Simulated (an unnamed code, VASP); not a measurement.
One calculation of W, two programs

File INCAR:

```
SYSTEM = W
PREC     = Accurate       ! precision mode
ENCUT    = 600            ! plane-wave cutoff, eV
EDIFF    = 1E-6           ! SCF threshold, eV
ISMEAR   = 0              ! smearing method
SIGMA    = 0.1            ! smearing width, eV
LREAL    = .False.        ! projectors in reciprocal space
LASPH    = .True.         ! aspherical terms in the spheres
NELM     = 60             ! most SCF steps
ALGO     = Fast           ! electronic algorithm
ISIF     = 3              ! what is computed and relaxed
LWAVE    = .False.        ! write WAVECAR
LCHARG   = .False.        ! write CHGCAR
IBRION   = 2              ! ionic algorithm
NSW      = 100            ! ionic steps
EDIFFG   = -0.05          ! ionic threshold
```

File KPOINTS:

```
Automatic mesh
0
Gamma
  8 8 8
  0 0 0
```

File POSCAR:

```
W
1.0
   -1.6007500000      1.6007500000      1.6007500000
    1.6007500000     -1.6007500000      1.6007500000
    1.6007500000      1.6007500000     -1.6007500000
W
1
Direct
    0.0000000000      0.0000000000      0.0000000000
```

Input for the unnamed code:

```yaml
crystal:
  lattice:
    - [-1.60075, 1.60075, 1.60075]
    - [1.60075, -1.60075, 1.60075]
    - [1.60075, 1.60075, -1.60075]
  atoms:
    - { symbol: W, position: [0.0, 0.0, 0.0] }
basis:
  ecutwfc: 420
kpoints:
  mp_grid: { grid: [8, 8, 8] }
hamiltonian:
  xc: lda
  pseudopotentials: { kind: paw, paw: { folder: soft_1 } }
scf:
  occupations: { method: gaussian, width: 0.1 }
output:
  forces: true
  stress: true
  eigenvalues: true
relax:
  adjacent_minimum: "off"
  f_tol: 0.05
  max_steps: 80
  cell: { stress_tol: 0.5 }
```

Alike in both runs: task relaxation of cell and atoms; functional LDA; k mesh 8 × 8 × 8; occupations gaussian, width 0.1 eV; no spin polarisation.

|  | VASP | unnamed code |
| --- | --- | --- |
| version | VASP 6.6.1 | unnamed code |
| potentials or method | VASP PAW LDA potentials, release 64 (W_sv), cutoff 600 eV | scalar-relativistic, plane waves, PAW |
| valence electrons in the cell | 14 | 14 |

|  | VASP | unnamed code | unnamed code less VASP |
| --- | --- | --- | --- |
| gap on the k mesh at the Fermi level, each at its own relaxed structure (eV) | none | none | - |
| relaxed volume (Å³/atom) | 15.56 | 15.45 | -0.107 |
| relaxed cell length with the largest relative difference (Å) | 2.724 | 2.718 | -0.0062 |

LDA's correlation is that of Perdew and Zunger in VASP and of Perdew and Wang (1992) in the unnamed code. A gap of «none» marks a metal or a gap that the smearing closes.

Spin-orbit coupling is off throughout.

Time and hardware:

- unnamed code: 1.1 s of wall time on 4 threads of an Arm Neoverse V1, started by `dft run input.yaml --threads 4 --pin off --max-ram 10240MiB --backend cpu --events-out ev --progress --plain --runs-dir out`.

Each run was timed once on a host shared with other jobs, which can slow it. The unnamed code's time covers its whole relaxation, of 5 steps. The unnamed code was a development build.
